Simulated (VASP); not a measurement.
**ZnCd3: single point with PBEsol**

ZnCd3:

```
Cd Zn
1.0
    -2.10331    2.10331    4.26206
     2.10331   -2.10331    4.26206
     2.10331    2.10331   -4.26206
Cd Zn
3 1
Direct
  0.50000 0.50000 0.00000
  0.25000 0.75000 0.50000
  0.75000 0.25000 0.50000
  0.00000 0.00000 0.00000
```

This cell differs from its parent crystal: Mg replaced by Cd, lengths x 1.010, strained.

- Program: VASP 6.6.1
- Task: single point
- Functional: PBEsol
- Potentials or basis: VASP PAW PBE potentials, release 64 (Cd, Zn)
- Cutoff: 520 eV
- k mesh: 14 × 14 × 14
- Occupations: gaussian, width 0.1 eV
- Spin: no spin polarisation

```yaml
Pressure: 2.3 GPa
Band_gap_on_the_k_mesh: zero (bands 24 and 25 overlap by 3.51 eV)
```

Stress tensor (GPa, compression positive):
```
2.64 0.00 0.00
0.00 2.64 0.00
0.00 0.00 1.77
```

Levels at points of the mesh, in eV from the Fermi level:
```csv
k point,band 21,band 22,band 23,band 24,band 25,band 26,band 27,band 28
"(0.00, 0.00, 0.00)",-7.15,-1.16,1.32,2.15,2.15,2.17,2.17,2.27
"(0.50, 0.00, 0.00)",-6.27,-6.20,-1.65,-1.27,2.98,2.98,3.40,4.06
"(0.50, 0.50, 0.00)",-4.44,-4.16,-2.76,-2.70,-1.35,-1.08,4.74,4.80
"(0.50, 0.50, 0.50)",-7.06,-6.96,-0.97,-0.97,1.56,2.04,6.78,7.15
```

It took 19 min on 1 thread of AMD EPYC 7R43 64-Core Processor (Zen 3), with other jobs on the host, peak memory 0.58 GiB.

Caveat: the cell differs from its parent crystal (Mg replaced by Cd, lengths x 1.010, strained); the PAW data sets were made with another functional, which shifts forces and pressure a little.
